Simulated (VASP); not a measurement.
# GeSeO in VASP: settings compared

GeSeO is run at these levels: PBE, r2SCAN; tasks: single point.

Program: VASP 6.6.1. These are calculated values, not measurements. Logs are shortened: lines on timing, memory, paths and dates and some standing lists are left out, and cuts for length are marked.

## (1) The cell of the first run

The cell holds a slab with vacuum, 3 atoms: a = 3.247 Å, b = 3.247 Å, c = 28.841 Å, α = 90.00°, β = 90.00°, γ = 120.00°.

## (2) Single point, PBE

The input, INCAR:

```
ALGO = Normal
DIPOL = 0.5 0.5 0.312
EDIFF = 1E-7
ENCUT = 520
GGA = PE
IDIPOL = 3
ISIF = 2
ISMEAR = -1
LASPH = T
LCHARG = T
LDIPOL = T
LELF = T
LREAL = F
LVACPOTAV = T
LVHAR = T
LWAVE = F
NBANDS = 20
NELM = 100
PREC = Accurate
SIGMA = 0.02
```

The input, KPOINTS:

```
k-points
0
Gamma
  12 12 1
```

The input, POSCAR:

```
GeSeO
1.0
    3.2470622747      0.0000000000      0.0000000000
   -1.6235311373      2.8120384176      0.0000000000
    0.0000000000      0.0000000000     28.8412363048
Ge O Se
1 1 1
Direct
    0.0000000000      0.0000000000      0.3205329499
    0.3333333333      0.6666666667      0.3506166888
    0.6666666667      0.3333333333      0.2650099528
```

Potentials or basis: VASP PAW PBE potentials, release 64 (Ge_d, O, Se).

Command:

```
$ cat potpaw_PBE.64/Ge_d/POTCAR potpaw_PBE.64/O/POTCAR potpaw_PBE.64/Se/POTCAR > POTCAR
$ mpirun -np 1 vasp_std > vasp.out
```

OUTCAR:

```text
EDIFF = 1E-7
   ENCUT = 520
   GGA = PE
   ISIF = 2
   ISMEAR = -1
   LASPH = T
   LREAL = F
   NELM = 100
   PREC = Accurate

 ion  position               nearest neighbor table
   1  0.000  0.000  0.321-   2 2.07   2 2.07   2 2.07   3 2.47   3 2.47   3 2.47
   2  0.333  0.667  0.351-   1 2.07   1 2.07   1 2.07
   3  0.667  0.333  0.265-   1 2.47   1 2.47   1 2.47

  LATTYP: Found a hexagonal cell.
 ALAT       =     3.2470622747
 C/A-ratio  =     8.8822553634

  Lattice vectors:

 A1 = (   3.2470622747,   0.0000000000,   0.0000000000)
 A2 = (  -1.6235311373,   2.8120384176,   0.0000000000)
 A3 = (   0.0000000000,   0.0000000000,  28.8412363048)

Analysis of symmetry for initial positions (statically):
=====================================================================
 Subroutine PRICEL returns:
 Original cell was already a primitive cell.

 Routine SETGRP: Setting up the symmetry group for a
 hexagonal supercell.

 Subroutine GETGRP returns: Found  6 space group operations
 (whereof  6 operations were pure point group operations)
 out of a pool of 24 trial point group operations.

The static configuration has the point symmetry C_3v.

Analysis of symmetry for dynamics (positions and initial velocities):
=====================================================================
 Subroutine PRICEL returns:
 Original cell was already a primitive cell.

 Routine SETGRP: Setting up the symmetry group for a
 hexagonal supercell.

 Subroutine GETGRP returns: Found  6 space group operations
 (whereof  6 operations were pure point group operations)
 out of a pool of 24 trial point group operations.

The dynamic configuration has the point symmetry C_3v.

 Subroutine INISYM returns: Found  6 space group operations
 (whereof  6 operations are pure point group operations),
 and found     1 'primitive' translations

----------------------------------------------------------------------------------------

                                     Primitive cell

  volume of cell :     263.3454

  direct lattice vectors                    reciprocal lattice vectors
     3.247062275  0.000000000  0.000000000     0.307970687  0.177806959  0.000000000
[... 78 lines left out ...]
   LSORBIT =      F    spin-orbit coupling
   LASPH  =      T    aspherical Exc in radial PAW
   ENCUT  =  520.0 eV  38.22 Ry    6.18 a.u.   6.04  6.04 53.63*2*pi/ulx,y,z
   NELM   =    100;   NELMIN=  2; NELMDL= -5     # of ELM steps
   EDIFF  = 0.1E-06   stopping-criterion for ELM
   LREAL  =      F    real-space projection
   EDIFFG = 0.1E-05   stopping-criterion for IOM
   NSW    =      0    number of steps for IOM
   IBRION =     -1    ionic relax: 0-MD 1-quasi-New 2-CG
   NFREE  =      0    steps in history (QN), initial steepest desc. (CG)
   ISIF   =      2    stress and relaxation
   ISYM   =      2    0-nonsym 1-usesym 2-fastsym
   POTIM  = 0.5000    time-step for ionic-motion
   TEBEG  =    0.0;   TEEND  =   0.0 temperature during run
   PSTRESS=    0.0 pullay stress
   NELECT =      26.0000    total number of electrons
   NUPDOWN=      -1.0000    fix difference up-down
   EMIN   =  10.00;   EMAX   =-10.00  energy-range for DOS
   EFERMI =   0.00;   METHOD = LEGACY
   ISMEAR =    -1;   SIGMA  =   0.02  broadening in eV -4-tet -1-fermi 0-gaus
   EFERMI_NEDOS =   21; number of points for ismear=-14 and -15
   IALGO  =     38    algorithm
   IMIX   =      4    mixing-type and parameters
     AMIX     =   0.40;   BMIX     =  1.00
     AMIX_MAG =   1.60;   BMIX_MAG =  1.00
  volume/ion in A,a.u.               =      87.78       592.38
  Fermi-wavevector in a.u.,A,eV,Ry     =   0.756642  1.429847  7.789441  0.572508
  Thomas-Fermi vector in A             =   1.854809
   LORBIT       =      0    0 simple, 1 ext, 2 COOP (PROOUT), +10 PAW based schemes
   GGA     = PE    functional components
   LHFCALC =     F    Hartree Fock is set to
   AEXX    =    0.0000 exact exchange contribution
   IVDW    =     0    specifies the selected vdW correction
   LEPSILON=     F    determine dielectric tensor
   LRPA    =     F    only Hartree local field effects (RPA)
 non-spin polarized calculation
  energy-cutoff  :      520.00
  volume of cell :      263.35
 maximum number of plane-waves:      7194
   NGX = 13   NGY = 13   NGZ =107

 number of electron      26.0000009 magnetization

 dipolmoment           0.000000      0.000000      0.048940 electrons x Angstroem

 Free energy of the ion-electron system (eV)
  ---------------------------------------------------
  ext. energy  EPLUGINS =         0.00000000
  ---------------------------------------------------
  free energy    TOTEN  =       -14.16247546 eV

  energy without entropy =      -14.16110478  energy(sigma->0) =      -14.16179012

 E-fermi :  -3.3486     XC(G=0):  -2.2783

 val. band max:       -3.3656518428   @ k =   0.0833   0.0000   0.0000
 cond. band min:      -3.2452639244   @ k =   0.4167   0.0000   0.0000
 fundamental gap:      0.1203879184
 Fermi energy:        -3.3486356573

 k-point     1 :       0.0000    0.0000    0.0000
  band No.  band energies     occupation
      1     -29.0621      2.00000
      2     -29.0611      2.00000
      3     -29.0611      2.00000
      4     -29.0200      2.00000
      5     -29.0200      2.00000
      6     -23.2235      2.00000
[... 426 lines left out ...]
     19       6.4345      0.00000
     20       6.6026      0.00000

------------------------ aborting loop because EDIFF is reached ----------------------------------------

  FORCE on cell =-STRESS in cart. coord.  units (eV):
  Direction    XX          YY          ZZ          XY          YZ          ZX
  --------------------------------------------------------------------------------------
  -------------------------------------------------------------------------------------
  Total        1.2207285      1.2207285      1.2068177      0.0000000      0.0000000      0.0000000
  in kB        7.4268376      7.4268376      7.3422051      0.0000000      0.0000000      0.0000000
  external PRESSURE =       7.3986267 kB  Pullay stress =       0.0000000 kB

 VOLUME and BASIS-vectors are now :
 -----------------------------------------------------------------------------
  energy-cutoff  :      520.00
  volume of cell :      263.35
      direct lattice vectors                 reciprocal lattice vectors
     3.247062275  0.000000000  0.000000000     0.307970687  0.177806959  0.000000000
    -1.623531137  2.812038418  0.000000000     0.000000000  0.355613918  0.000000000
     0.000000000  0.000000000 28.841236305     0.000000000  0.000000000  0.034672577

 POSITION                                       TOTAL-FORCE (eV/Angst)
 -----------------------------------------------------------------------------------
      0.00000      0.00000      9.24457         0.000000     -0.000000      0.183552
     -0.00000      1.87469     10.11222        -0.000000      0.000000      0.382659
      1.62353      0.93735      7.64321         0.000000      0.000000     -0.566211
 -----------------------------------------------------------------------------------
    total drift:                               -0.000000     -0.000001      0.000685

  FREE ENERGIE OF THE ION-ELECTRON SYSTEM (eV)
  ---------------------------------------------------
  free  energy   TOTEN  =       -14.1624754581 eV

  energy  without entropy=      -14.1611047821  energy(sigma->0) =      -14.16179012

 vacuum level on the upper side and lower side of the slab         2.409         1.439
```

It took 72 s on 1 thread of Intel Xeon Platinum 8559C (Emerald Rapids), shared host; peak memory 0.38 GiB.

What came out:

```yaml
Free_energy: -14.1625 eV
Largest_force: 0.566 eV/Å
Band_gap_on_the_k_mesh: zero (bands 13 and 14 overlap by 0.56 eV)
```

Forces in eV/Å, atoms in the order of the input:
```
Ge   0.000  0.000  0.184
O    0.000  0.000  0.383
Se   0.000  0.000 -0.566
```

## (3) Single point, r2SCAN

POSCAR is that of step 2.

The input, INCAR.step1:

```
SYSTEM = GeSeO
ALGO = Normal
DIPOL = 0.5 0.5 0.312
EDIFF = 1E-4
ENCUT = 520
GGA = PE
IDIPOL = 3
ISMEAR = -1
LASPH = .True.
LCHARG = .False.
LDIPOL = .True.
LREAL = .False.
LWAVE = .True.
NBANDS = 20
NELM = 60
PREC = Accurate
SIGMA = 0.02
```

The input, INCAR.step2:

```
SYSTEM = GeSeO
ALGO = Normal
DIPOL = 0.5 0.5 0.312
EDIFF = 1E-6
ENCUT = 520
IDIPOL = 3
ISIF = 2
ISMEAR = -1
ISTART = 1
LASPH = .True.
LCHARG = .False.
LDIPOL = .True.
LMIXTAU = .True.
LREAL = .False.
LWAVE = .False.
METAGGA = R2SCAN
NBANDS = 20
NELM = 60
PREC = Accurate
SIGMA = 0.02
```

The input, KPOINTS:

```
k-points
0
Gamma
  12 12 1
  0 0 0
```

Potentials or basis: VASP PAW PBE potentials, release 64 (Ge_d, O, Se).

Command:

```
$ cat potpaw_PBE.64/Ge_d/POTCAR potpaw_PBE.64/O/POTCAR potpaw_PBE.64/Se/POTCAR > POTCAR
$ cp INCAR.step1 INCAR
$ mpirun -np 1 vasp_std > vasp.out
$ cp INCAR.step2 INCAR
$ mpirun -np 1 vasp_std > vasp.out
```

OUTCAR:

```text
SYSTEM = GeSeO
   EDIFF = 1E-6
   ENCUT = 520
   ISIF = 2
   ISMEAR = -1
   ISTART = 1
   LASPH = .True.
   LREAL = .False.
   METAGGA = R2SCAN
   NELM = 60
   PREC = Accurate

 ion  position               nearest neighbor table
   1  0.000  0.000  0.321-   2 2.07   2 2.07   2 2.07   3 2.47   3 2.47   3 2.47
   2  0.333  0.667  0.351-   1 2.07   1 2.07   1 2.07
   3  0.667  0.333  0.265-   1 2.47   1 2.47   1 2.47

  LATTYP: Found a hexagonal cell.
 ALAT       =     3.2470622747
 C/A-ratio  =     8.8822553634
[... 627 lines left out ...]
  Direction    XX          YY          ZZ          XY          YZ          ZX
  --------------------------------------------------------------------------------------
  -------------------------------------------------------------------------------------
  Total        0.0675913      0.0675913      0.0100513      0.0000000     -0.0000000      0.0000000
  in kB        0.4112211      0.4112211      0.0611517      0.0000000     -0.0000000      0.0000000
  external PRESSURE =       0.2945313 kB  Pullay stress =       0.0000000 kB

 VOLUME and BASIS-vectors are now :
 -----------------------------------------------------------------------------
  energy-cutoff  :      520.00
  volume of cell :      263.35
      direct lattice vectors                 reciprocal lattice vectors
     3.247062275  0.000000000  0.000000000     0.307970687  0.177806959  0.000000000
    -1.623531137  2.812038418  0.000000000     0.000000000  0.355613918  0.000000000
     0.000000000  0.000000000 28.841236305     0.000000000  0.000000000  0.034672577

 POSITION                                       TOTAL-FORCE (eV/Angst)
 -----------------------------------------------------------------------------------
      0.00000      0.00000      9.24457         0.000000     -0.000000     -0.008047
     -0.00000      1.87469     10.11222        -0.000000     -0.000000      0.025938
      1.62353      0.93735      7.64321        -0.000000      0.000000     -0.017892
 -----------------------------------------------------------------------------------
    total drift:                                0.000001     -0.000001     -0.005610

  FREE ENERGIE OF THE ION-ELECTRON SYSTEM (eV)
  ---------------------------------------------------
  free  energy   TOTEN  =       -35.3760696427 eV

  energy  without entropy=      -35.3748430874  energy(sigma->0) =      -35.37545637

 vacuum level on the upper side and lower side of the slab         2.382         1.467
```

Wall time 4.9 min (1 thread of Intel Xeon Platinum 8559C (Emerald Rapids), shared host); peak memory 0.44 GiB.

Results:

```
Free energy            : -35.3761 eV
Largest force          : 0.026 eV/Å
Band gap on the k mesh : zero (bands 13 and 14 overlap by 0.33 eV)
```

Forces in eV/Å, atoms in the order of the input:
```
Ge   0.000  0.000 -0.008
O    0.000  0.000  0.026
Se   0.000  0.000 -0.018
```

Levels at points of the mesh, in eV from the Fermi level:
| k point | band 11 | band 12 | band 13 | band 14 | band 15 | band 16 |
| --- | --- | --- | --- | --- | --- | --- |
| (0.00, 0.00, 0.00) | -3.09 | -0.48 | 0.23 | 0.23 | 4.49 | 5.03 |
| (0.50, 0.00, 0.00) | -4.18 | -2.53 | -1.28 | -0.09 | 4.52 | 5.92 |

Caveat: the PAW data sets were made with another functional, which shifts forces and pressure a little.

The gap in the log of VASP goes by the Fermi energy; the results here count the filled bands.